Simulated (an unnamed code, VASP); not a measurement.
One calculation of CuMo2, two programs

The input INCAR:

```
  PREC = Accurate
  ENCUT = 600
  EDIFF = 1E-6
  ISMEAR = 0
  SIGMA = 0.1
  LREAL = F
  LASPH = T
  NELM = 100
  ALGO = Fast
  ISIF = 3
  LWAVE = F
  LCHARG = F
  GGA = PE
  IBRION = 2
  NSW = 100
  EDIFFG = -0.01
```

The input KPOINTS:

```
Automatic mesh
0
Gamma
  14 14 14
```

POSCAR

```
CuMo2
1.0
    0.0000000000      2.9014926817      2.9014926817
    2.9014926817      0.0000000000      2.9014926817
    2.9014926817      2.9014926817      0.0000000000
Cu Mo
1 2
Direct
    0.0000000000      0.0000000000      0.0000000000
    0.2500000000      0.2500000000      0.2500000000
    0.7500000000      0.7500000000      0.7500000000
```

Input for the unnamed code:

```yaml
crystal:
  lattice:
    - [0.0, 2.9014926817, 2.9014926817]
    - [2.9014926817, 0.0, 2.9014926817]
    - [2.9014926817, 2.9014926817, 0.0]
  atoms:
    - { symbol: Cu, position: [0.0, 0.0, 0.0] }
    - { symbol: Mo, position: [0.25, 0.25, 0.25] }
    - { symbol: Mo, position: [0.75, 0.75, 0.75] }
basis:
  ecutwfc: 420
kpoints:
  mp_grid: { grid: [14, 14, 14] }
hamiltonian:
  xc: pbe
scf:
  occupations: { method: gaussian, width: 0.1 }
output:
  forces: true
  stress: true
  eigenvalues: true
relax:
  adjacent_minimum: "off"
  f_tol: 0.01
  max_steps: 80
  cell: { stress_tol: 0.05 }
```

Alike in both runs: task relaxation of cell and atoms; functional PBE; k mesh 14 × 14 × 14; occupations gaussian, width 0.1 eV; no spin polarisation.

|  | VASP | unnamed code |
| --- | --- | --- |
| version | VASP 6.6.1 | unnamed code |
| potentials or method | VASP PAW PBE potentials, release 64 (Cu, Mo_sv) | scalar-relativistic, plane waves, PAW |
| plane-wave cutoff (eV) | 600 | 420 |
| valence electrons in the cell | 39 | 47 |

VASP gave:

| Quantity | Value |
| --- | --- |
| gap on the k mesh at the Fermi level, each at its own relaxed structure (eV) | none |
| relaxed volume (Å³/atom) | 16.32 |
| relaxed length of the cell vector where the two differ most in proportion (Å) | 4.106 |

Task: Which values does the unnamed code return?

Result: gap on the k mesh at the Fermi level, each at its own relaxed structure (eV): none; relaxed volume (Å³/atom): 16.30; relaxed length of the cell vector where the two differ most in proportion (Å): 4.105.

A gap of «none» marks a metal or a gap that the smearing closes. VASP's potentials hold 39 valence electrons a cell and the unnamed code's 47, so a difference there can come from the potentials and not from the codes.

Cost of the runs:

|  | unnamed code | VASP |
| --- | --- | --- |
| wall time | 35 s | not given |
| run on | 1 thread | 1 core |
| processor | Intel Xeon Platinum 8375C (Ice Lake) | Intel Xeon 8259CL |
| launch command | `dft run input.yaml --threads 1 --pin off --max-ram 2560MiB --backend cpu --events-out ev --progress --plain --runs-dir out` | `mpirun -np 1 vasp_std > vasp.out` |

Each time is that of a single run on a shared host, so it is rough. The unnamed code's time covers its whole relaxation, of 4 steps. The unnamed code was a development build. These times show the scale of the cost.
